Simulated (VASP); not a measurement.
A run of VASP 6.6.1:

File POSCAR:

```
YTaP
1.0
    3.5867980000      0.0000000000      0.0000000000
    0.0000000000      3.5867980000      0.0000000000
    0.0000000000      0.0000000000      9.0805010000
Y Ta P
2 2 2
Direct
    0.0000000000      0.5000000000      0.9000000000
    0.5000000000      0.0000000000      0.1000000000
    0.0000000000      0.5000000000      0.3350000000
    0.5000000000      0.0000000000      0.6650000000
    0.0000000000      0.5000000000      0.6170000000
    0.5000000000      0.0000000000      0.3830000000
```

The input INCAR.step1:

```
SYSTEM = YTaP
  PREC = Accurate
  ENCUT = 550
  ISMEAR = 0
  SIGMA = 0.0157
  LREAL = .False.
  LASPH = .True.
  NELM = 200
  LMAXMIX = 4
  LDAU = .True.
  LDAUTYPE = 2
  LDAUL = 2 -1 -1
  LDAUU = 1 0 0
  LDAUJ = 0 0 0
  NBANDS = 38
  GGA = PE
  ALGO = Normal
  EDIFF = 1E-5
  LWAVE = .True.
  LCHARG = .False.
  GGA_COMPAT = .False.
```

The input INCAR.step2:

```
SYSTEM = YTaP
  PREC = Accurate
  ENCUT = 550
  EDIFF = 1E-6
  ISMEAR = 0
  SIGMA = 0.0157
  LREAL = .False.
  LASPH = .True.
  NELM = 200
  ALGO = Normal
  ISIF = 2
  LWAVE = .False.
  LCHARG = .False.
  LMAXMIX = 4
  LDAU = .True.
  LDAUTYPE = 2
  LDAUL = 2 -1 -1
  LDAUU = 1 0 0
  LDAUJ = 0 0 0
  LDAUPRINT = 1
  METAGGA = R2SCAN
  LMIXTAU = .True.
  NBANDS = 38
  ISTART = 1
  GGA_COMPAT = .False.
```

File KPOINTS:

```
Automatic mesh
0
Gamma
  5 5 2
  0 0 0
```

Potentials or basis: VASP PAW PBE potentials, release 64 (Y_sv, Ta_sv_GW, P).

Run with:

```console
$ cat potpaw_PBE.64/Y_sv/POTCAR potpaw_PBE.64/Ta_sv_GW/POTCAR potpaw_PBE.64/P/POTCAR > POTCAR
$ cp INCAR.step1 INCAR
$ mpirun -np 1 vasp_std > vasp.out
$ cp INCAR.step2 INCAR
$ mpirun -np 1 vasp_std > vasp.out
```

Hardware: 1 thread of Intel(R) Xeon(R) Platinum 8375C CPU @ 2.90GHz (Ice Lake) (shared host).

Problem. How long does it take, and how much memory?

Solution. Wall time 3.2 min on 1 thread of Intel(R) Xeon(R) Platinum 8375C CPU @ 2.90GHz (Ice Lake) (shared host), peak memory 0.28 GiB. Counts: k points 12.
